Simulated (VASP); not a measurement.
# VAsS3 (P4mm) in VASP: a series of runs

Runs on VAsS3. Level: PBE. Tasks: relaxation of cell and atoms, single point.

Everything below comes from runs of VASP 6.6.1. Logs are shortened: lines on timing, memory, paths and dates and some standing lists are left out, and cuts for length are marked.

### 1 The cell of the first run

It takes space group P4mm (No. 99, tetragonal). The conventional cell has a = 4.348 Å, b = 4.348 Å, c = 4.402 Å, α = 90.00°, β = 90.00°, γ = 90.00°. V (site symmetry 4mm) has 12 S at 3.05 to 3.14 Å and 8 As at 3.74 to 3.82 Å within 4.0 Å. As (site symmetry 4mm) has 6 S at 2.03 to 2.38 Å within 2.7 Å. S (site symmetry 4mm) has 2 As at 2.03 to 2.38 Å within 2.7 Å. Within 2.9 Å of S (site symmetry 2mm) lie 2 As at 2.18 Å.

### 2 Relaxation of cell and atoms, PBE, collinear spin

Input file INCAR:

```
  ALGO = Normal
  EDIFF = 1E-7
  EDIFFG = -0.04
  ENCUT = 600
  GGA = PE
  IBRION = 2
  ISIF = 3
  ISMEAR = 0
  ISPIN = 2
  LASPH = T
  LCHARG = F
  LMAXMIX = 4
  LORBIT = 11
  LREAL = F
  LWAVE = F
  MAGMOM = 3.08 0 -0.12 -0.12 -0.12
  NELM = 150
  NSW = 90
  PREC = Accurate
  SIGMA = 0.1
```

Input file KPOINTS:

```
k-points
0
Gamma
  4 4 4
```

Input file POSCAR:

```
VAsS3
1.0
    4.3479833668      0.0000000000      0.0000000000
    0.0000000000      4.3479833668      0.0000000000
    0.0000000000      0.0000000000      4.4024693739
V As S
1 1 3
Direct
    0.0000000000      0.0000000000      0.0000000000
    0.5000000000      0.5000000000      0.5150000000
    0.5000000000      0.5000000000      0.9750000000
    0.0000000000      0.5000000000      0.4850000000
    0.5000000000      0.0000000000      0.4850000000
```

Potentials or basis: VASP PAW PBE potentials, release 64 (V_sv, As, S).

Launch:

```sh
cat potpaw_PBE.64/V_sv/POTCAR potpaw_PBE.64/As/POTCAR potpaw_PBE.64/S/POTCAR > POTCAR
mpirun -np 1 vasp_std > vasp.out
```

OUTCAR:

```text
EDIFF = 1E-7
   EDIFFG = -0.04
   ENCUT = 600
   GGA = PE
   IBRION = 2
   ISIF = 3
   ISMEAR = 0
   ISPIN = 2
   LASPH = T
   LORBIT = 11
   LREAL = F
   NELM = 150
   NSW = 90
   PREC = Accurate

 ion  position               nearest neighbor table
   1  0.000  0.000  0.000-
   2  0.500  0.500  0.515-   3 2.03   4 2.18   5 2.18   5 2.18   4 2.18   3 2.38
   3  0.500  0.500  0.975-   2 2.03   2 2.38
   4  0.000  0.500  0.485-   2 2.18   2 2.18
   5  0.500  0.000  0.485-   2 2.18   2 2.18

  LATTYP: Found a simple tetragonal cell.
 ALAT       =     4.3479833668
 C/A-ratio  =     1.0125313283

  Lattice vectors:

 A1 = (   4.3479833668,   0.0000000000,   0.0000000000)
 A2 = (   0.0000000000,   4.3479833668,   0.0000000000)
 A3 = (   0.0000000000,   0.0000000000,   4.4024693739)

Analysis of symmetry for initial positions (statically):
=====================================================================
 Subroutine PRICEL returns:
 Original cell was already a primitive cell.

 Routine SETGRP: Setting up the symmetry group for a
 simple tetragonal supercell.

 Subroutine GETGRP returns: Found  8 space group operations
 (whereof  8 operations were pure point group operations)
 out of a pool of 16 trial point group operations.

The static configuration has the point symmetry C_4v.

Analysis of symmetry for dynamics (positions and initial velocities):
=====================================================================
 Subroutine PRICEL returns:
 Original cell was already a primitive cell.

 Routine SETGRP: Setting up the symmetry group for a
 simple tetragonal supercell.

 Subroutine GETGRP returns: Found  8 space group operations
 (whereof  8 operations were pure point group operations)
 out of a pool of 16 trial point group operations.

The dynamic configuration has the point symmetry C_4v.

Analysis of structural, dynamic, and magnetic symmetry:
=====================================================================
 Subroutine PRICEL returns:
 Original cell was already a primitive cell.

 Routine SETGRP: Setting up the symmetry group for a
 simple tetragonal supercell.

 Subroutine GETGRP returns: Found  8 space group operations
 (whereof  8 operations were pure point group operations)
 out of a pool of 16 trial point group operations.

The overall configuration has the point symmetry C_4v.

 Subroutine INISYM returns: Found  8 space group operations
 (whereof  8 operations are pure point group operations),
 and found     1 'primitive' translations

----------------------------------------------------------------------------------------

                                     Primitive cell

  volume of cell :      83.2285

  direct lattice vectors                    reciprocal lattice vectors
     4.347983367  0.000000000  0.000000000     0.229991680  0.000000000  0.000000000
     0.000000000  4.347983367  0.000000000     0.000000000  0.229991680  0.000000000
     0.000000000  0.000000000  4.402469374     0.000000000  0.000000000  0.227145249

  length of vectors
     4.347983367  4.347983367  4.402469374     0.229991680  0.229991680  0.227145249

  position of ions in fractional coordinates (direct lattice)
     0.000000000  0.000000000  0.000000000
     0.500000000  0.500000000  0.515000000
     0.500000000  0.500000000  0.975000000
     0.000000000  0.500000000  0.485000000
     0.500000000  0.000000000  0.485000000

  ion indices of the primitive-cell ions
   primitive index   ion index
                 1           1
                 2           2
                 3           3
                 4           4
                 5           5

----------------------------------------------------------------------------------------

 KPOINTS: k-points

Automatic generation of k-mesh.
 Grid dimensions read from file:
 generate k-points for:    4    4    4

 Generating k-lattice:

  Cartesian coordinates                     Fractional coordinates (reciprocal lattice)
     0.057497920  0.000000000  0.000000000     0.250000000  0.000000000  0.000000000
     0.000000000  0.057497920  0.000000000     0.000000000  0.250000000  0.000000000
     0.000000000  0.000000000  0.056786312     0.000000000  0.000000000  0.250000000

  Length of vectors
     0.057497920  0.057497920  0.056786312

  Shift w.r.t. Gamma in fractional coordinates (k-lattice)
     0.000000000  0.000000000  0.000000000

 Subroutine IBZKPT returns following result:
 ===========================================

 Found     18 irreducible k-points:

 Following reciprocal coordinates:
            Coordinates               Weight
  0.000000  0.000000  0.000000      1.000000
  0.250000  0.000000  0.000000      4.000000
  0.500000  0.000000  0.000000      2.000000
  0.250000  0.250000  0.000000      4.000000
  0.500000  0.250000  0.000000      4.000000
  0.500000  0.500000  0.000000      1.000000
[... 10 lines left out ...]
  0.500000  0.250000  0.500000      4.000000
  0.500000  0.500000  0.500000      1.000000
   k-points           NKPTS =     18   k-points in BZ     NKDIM =     18   number of bands    NBANDS=     23
   number of dos      NEDOS =    301   number of ions     NIONS =      5
   total plane-waves  NPLWV =  46656
   dimension x,y,z NGX =    36 NGY =   36 NGZ =   36
   dimension x,y,z NGXF=    72 NGYF=   72 NGZF=   72
   ions per type =               1   1   3
   NGX,Y,Z   is equivalent  to a cutoff of  13.76, 13.76, 13.59 a.u.
   NGXF,Y,Z  is equivalent  to a cutoff of  27.53, 27.53, 27.19 a.u.
 SYSTEM =  unknown system
   PREC   = accura    normal or accurate (medium, high low for compatibility)
   ISTART =      0    job   : 0-new  1-cont  2-samecut
   ICHARG =      2    charge: 1-file 2-atom 10-const
   ISPIN  =      2    spin polarized calculation?
   LNONCOLLINEAR =      F non collinear calculations
   LSORBIT =      F    spin-orbit coupling
   LASPH  =      T    aspherical Exc in radial PAW
   ENCUT  =  600.0 eV  44.10 Ry    6.64 a.u.   8.68  8.68  8.79*2*pi/ulx,y,z
   NELM   =    150;   NELMIN=  2; NELMDL= -5     # of ELM steps
   EDIFF  = 0.1E-06   stopping-criterion for ELM
   LREAL  =      F    real-space projection
   EDIFFG = -.4E-01   stopping-criterion for IOM
   NSW    =     90    number of steps for IOM
   IBRION =      2    ionic relax: 0-MD 1-quasi-New 2-CG
   NFREE  =      1    steps in history (QN), initial steepest desc. (CG)
   ISIF   =      3    stress and relaxation
   ISYM   =      2    0-nonsym 1-usesym 2-fastsym
   POTIM  = 0.5000    time-step for ionic-motion
   TEBEG  =    0.0;   TEEND  =   0.0 temperature during run
   PSTRESS=    0.0 pullay stress
   NELECT =      36.0000    total number of electrons
   NUPDOWN=      -1.0000    fix difference up-down
   EMIN   =  10.00;   EMAX   =-10.00  energy-range for DOS
   EFERMI =   0.00;   METHOD = LEGACY
   ISMEAR =     0;   SIGMA  =   0.10  broadening in eV -4-tet -1-fermi 0-gaus
   EFERMI_NEDOS =   21; number of points for ismear=-14 and -15
   IALGO  =     38    algorithm
   IMIX   =      4    mixing-type and parameters
     AMIX     =   0.40;   BMIX     =  1.00
     AMIX_MAG =   1.60;   BMIX_MAG =  1.00
  volume/ion in A,a.u.               =      16.65       112.33
  Fermi-wavevector in a.u.,A,eV,Ry     =   1.238088  2.339648 20.855864  1.532863
  Thomas-Fermi vector in A             =   2.372628
   LORBIT       =     11    0 simple, 1 ext, 2 COOP (PROOUT), +10 PAW based schemes
   GGA     = PE    functional components
   LHFCALC =     F    Hartree Fock is set to
   AEXX    =    0.0000 exact exchange contribution
   IVDW    =     0    specifies the selected vdW correction
   LEPSILON=     F    determine dielectric tensor
   LRPA    =     F    only Hartree local field effects (RPA)
 conjugate gradient relaxation of ions
 spin polarized calculation
 Gauss-broadening in eV      SIGMA  =   0.10
  energy-cutoff  :      600.00
  volume of cell :       83.23
 maximum number of plane-waves:      2824
 NGX is ok and might be reduce to    36

--------------------------------------- Ionic step        1  -------------------------------------------

 number of electron      36.0000009 magnetization       2.7192255

 Free energy of the ion-electron system (eV)
  ---------------------------------------------------
  ext. energy  EPLUGINS =         0.00000000
  ---------------------------------------------------
  free energy    TOTEN  =       -21.60609226 eV

  energy without entropy =      -21.57855189  energy(sigma->0) =      -21.59232207

 E-fermi :   7.7112     XC(G=0): -10.8293

 val. band max:        7.7012304121   @ k =   0.5000   0.2500   0.5000
 cond. band min:       7.7114025307   @ k =   0.0000   0.0000   0.2500
 fundamental gap:      0.0101721186
 Fermi energy:         7.7111995441

 spin component 1

 k-point     1 :       0.0000    0.0000    0.0000
  band No.  band energies     occupation
      1     -57.6606      1.00000
      2     -31.5219      1.00000
      3     -31.5216      1.00000
      4     -31.5216      1.00000
      5     -10.5978      1.00000
      6      -4.8622      1.00000
[... 1040 lines left out ...]
  FREE ENERGIE OF THE ION-ELECTRON SYSTEM (eV)
  ---------------------------------------------------
  free  energy   TOTEN  =       -22.8659500091 eV

  energy  without entropy=      -22.8378276723  energy(sigma->0) =      -22.85188884

 E-fermi :   4.5067     XC(G=0):  -9.6030

 val. band max:        4.5064420155   @ k =   0.2500   0.0000   0.0000
 cond. band min:       4.5371092492   @ k =   0.0000   0.0000   0.2500
 fundamental gap:      0.0306672336
 Fermi energy:         4.5067146762

 spin component 1

 k-point     1 :       0.0000    0.0000    0.0000
  band No.  band energies     occupation
      1     -60.8076      1.00000
      2     -34.6779      1.00000
      3     -34.6686      1.00000
      4     -34.6686      1.00000
      5     -11.0447      1.00000
      6      -7.2023      1.00000
[... 928 lines left out ...]
     22       6.5289      0.00000
     23       6.5289      0.00000

[... ionic steps 4 to 47 ...]

--------------------------------------- Ionic step       48  -------------------------------------------

 number of electron      35.9999996 magnetization       2.4082862

------------------------ aborting loop because EDIFF is reached ----------------------------------------
[... 73 lines left out ...]
--------------------------------------- Ionic step       50  -------------------------------------------

 number of electron      36.0000002 magnetization       2.4102758

 Free energy of the ion-electron system (eV)
  ---------------------------------------------------
  ext. energy  EPLUGINS =         0.00000000
  ---------------------------------------------------
  free energy    TOTEN  =       -26.23164761 eV

  energy without entropy =      -26.21185522  energy(sigma->0) =      -26.22175141

 E-fermi :   3.5233     XC(G=0):  -8.7546

 val. band max:        3.5171827395   @ k =   0.0000   0.0000   0.0000
 cond. band min:       3.5488323228   @ k =   0.2500   0.2500   0.5000
 fundamental gap:      0.0316495833
 Fermi energy:         3.5232669188

 spin component 1

 k-point     1 :       0.0000    0.0000    0.0000
  band No.  band energies     occupation
      1     -61.5490      1.00000
      2     -35.4992      1.00000
      3     -35.3926      1.00000
      4     -35.3926      1.00000
      5     -11.7815      1.00000
      6      -9.0186      1.00000
[... 960 lines left out ...]
  FREE ENERGIE OF THE ION-ELECTRON SYSTEM (eV)
  ---------------------------------------------------
  free  energy   TOTEN  =       -26.2316476131 eV

  energy  without entropy=      -26.2118552162  energy(sigma->0) =      -26.22175141

 reached required accuracy - stopping structural energy minimisation

 total charge

# of ion       s       p       d       tot
------------------------------------------
    1        2.189   6.108   3.049  11.346
    2        1.314   1.234   0.112   2.660
    3        1.369   2.304   0.000   3.673
    4        1.353   2.346   0.000   3.699
    5        1.353   2.346   0.000   3.699
--------------------------------------------------
tot          7.577  14.339   3.161  25.076

 magnetization (x)

# of ion       s       p       d       tot
------------------------------------------
    1        0.034   0.015   2.227   2.276
    2       -0.020   0.034  -0.000   0.014
    3        0.003  -0.017   0.000  -0.014
    4       -0.007  -0.090   0.000  -0.097
    5       -0.007  -0.090   0.000  -0.097
--------------------------------------------------
tot          0.004  -0.148   2.226   2.083
```

Run time: 59 min. Hardware: 1 thread of AMD EPYC 7R13 (Zen 3), shared host; peak memory 0.27 GiB.

What came out:

```
Free energy                                           : -26.2316 eV
Relaxed volume                                        : 24.17 Å³/atom
Relaxed cell                                          : a = 4.531 Å, b = 4.531 Å, c = 5.888 Å, α = 90.00°, β = 90.00°, γ = 90.00°
Space group after relaxing (to 0.1 Å)                 : P4mm (No. 99)
Energy gained by relaxing                             : 925.1 meV/atom
Ionic steps                                           : 50
Pressure after relaxing                               : -0.1 GPa
Largest force after relaxing                          : 0.040 eV/Å
Net moment                                            : 2.41 μB per cell
Site moments                                          : V +2.28; As +0.01; S -0.01, -0.10 (each value once) μB
Valence electrons inside the program's atomic spheres : V 11.35; As 2.66; S 3.67, 3.70 (each value once)
```

Forces on the atoms (eV/Å):
```
V    0.000  0.000  0.033
As   0.000  0.000  0.022
S    0.000  0.000 -0.040
S    0.000  0.000 -0.008
S    0.000  0.000 -0.008
```

Step by step:
```csv
step,energy change (eV),largest force (eV/Å),pressure (GPa),volume (Å³)
1,0.0000,3.2400,24.13,83.23
3,-1.2599,0.6134,-2.39,108.54
5,-1.3180,0.7639,0.78,102.58
7,-1.3894,0.9569,-0.42,104.67
9,-1.4686,0.7870,-1.36,107.46
11,-1.5073,0.9438,-1.30,108.20
13,-1.4646,5.5988,2.32,109.57
15,-1.6148,2.1918,-0.26,108.86
17,-1.8553,2.8138,0.19,109.30
19,-2.1154,11.3823,5.32,110.81
21,-2.3083,7.6774,2.63,110.41
23,-2.6435,8.4929,2.95,111.33
25,-2.8716,9.4170,9.85,114.27
27,-3.4361,6.8479,4.92,114.55
29,-3.8974,1.7839,1.29,117.72
31,-3.9890,1.7900,0.56,118.25
33,-4.2631,1.5927,-2.27,120.61
35,-4.2920,1.4477,-3.36,121.91
37,-4.4822,1.0803,-0.86,115.21
39,-4.5146,0.9194,-0.11,114.34
41,-4.5779,0.2902,1.12,114.16
43,-4.6005,0.3582,0.20,116.98
45,-4.6156,0.1996,-0.20,119.44
47,-4.6241,0.2025,-0.08,120.67
49,-4.6255,0.0508,-0.02,120.62
50,-4.6256,0.0399,-0.08,120.87
```

Final structure:
```
V As S
1.0
     4.53075    0.00000    0.00000
     0.00000    4.53075    0.00000
     0.00000    0.00000    5.88823
V As S
1 1 3
Cartesian
  0.0000 0.0000 1.3734
  2.2654 2.2654 3.2658
  2.2654 2.2654 5.4042
  0.0000 2.2654 2.2208
  2.2654 0.0000 2.2208
```

Caveat: the k points lie up to 0.35 Å⁻¹ apart in the final cell; the volume moved by over 15 % at a fixed basis, so the end points are rough.

### 3 Single point, PBE, collinear spin, ferromagnetic start

Input file INCAR:

```
PREC = Accurate ; ENCUT = 500
EDIFF = 1E-6 ; ISMEAR = 0
SIGMA = 0.1 ; LREAL = F
LASPH = T ; NELM = 200
ALGO = Normal ; ISIF = 2
LWAVE = F ; LCHARG = T
ISPIN = 2 ; MAGMOM = 2 0 0 0 0
LORBIT = 11 ; LMAXMIX = 4
GGA = PE ; LELF = T
LVHAR = T ; NBANDS = 30
GGA_COMPAT = F
```

Input file KPOINTS:

```
Automatic mesh
0
Gamma
  4 4 4
```

POSCAR is that of step 2.

Potentials or basis: VASP PAW PBE potentials, release 64 (V_sv, As, S).

Launch:

```sh
cat potpaw_PBE.64/V_sv/POTCAR potpaw_PBE.64/As/POTCAR potpaw_PBE.64/S/POTCAR > POTCAR
mpirun -np 1 vasp_std > vasp.out
```

It took 73 s on 1 thread of Intel Xeon 8481C, shared host; peak memory 0.24 GiB.

It converged, with:

* Free energy: -21.6038 eV
* Pressure: 24.1 GPa
* Largest force: 3.240 eV/Å
* Net moment: 2.72 μB per cell
* Site moments: V +2.71; As +0.03; S -0.14, -0.12 (each value once) μB
* Valence electrons inside the program's atomic spheres: V 11.13; As 3.01; S 3.80, 3.77 (each value once)

Forces in eV/Å, atoms in the order of the input:
```
V    0.000  0.000  0.239
As   0.000  0.000 -1.569
S    0.000  0.000  3.240
S    0.000  0.000 -0.955
S    0.000  0.000 -0.955
```

Stress tensor (GPa, compression positive):
```
22.07  0.00  0.00
 0.00 22.07  0.00
 0.00  0.00 28.11
```

Levels at points of the mesh, in eV from the Fermi level:
Spin up:
| k point | band 17 | band 18 | band 19 | band 20 | band 21 | band 22 |
| --- | --- | --- | --- | --- | --- | --- |
| (0.00, 0.00, 0.00) | -1.86 | -0.95 | -0.92 | -0.79 | -0.76 | -0.76 |
| (0.50, 0.00, 0.00) | -0.78 | -0.68 | -0.14 | 0.44 | 0.58 | 0.59 |
| (0.50, 0.50, 0.00) | -0.61 | -0.55 | 0.39 | 0.39 | 0.83 | 1.06 |
| (0.00, 0.00, 0.50) | -1.21 | -0.67 | -0.42 | 0.41 | 0.58 | 0.58 |
| (0.50, 0.00, 0.50) | -0.68 | -0.58 | 0.42 | 0.48 | 0.75 | 1.01 |
| (0.50, 0.50, 0.50) | -0.50 | -0.46 | -0.25 | 0.16 | 0.16 | 0.27 |
Spin down:
```
           k point  band 13  band 14  band 15  band 16  band 17  band 18  band 19  band 20  band 21  band 22
(0.00, 0.00, 0.00)    -2.11    -2.10    -1.94    -1.92    -1.92     1.25     1.25     1.26     1.31     1.36
(0.50, 0.00, 0.00)    -3.59    -3.24    -2.22    -2.20    -0.09     0.56     1.57     2.48     2.59     2.63
(0.50, 0.50, 0.00)    -3.29    -3.29    -2.46    -0.22     1.04     1.04     1.19     1.94     2.64     2.65
(0.00, 0.00, 0.50)    -3.57    -3.23    -2.14    -2.14    -0.99     1.09     1.57     2.51     2.62     2.62
(0.50, 0.00, 0.50)    -3.42    -3.40    -2.74    -0.34     0.76     1.05     1.42     1.92     2.62     2.64
(0.50, 0.50, 0.50)    -2.40    -0.09    -0.09     0.03     0.77     0.77     0.82     0.97     1.89     1.91
```

Caveat: the k points lie up to 0.36 Å⁻¹ apart; forces of over 1 eV/Å act on the atoms, so gaps and moduli don't describe the material at rest. With open d or f shells a metallic result of PBE can be an artefact of self-interaction; +U or a hybrid may open a gap.
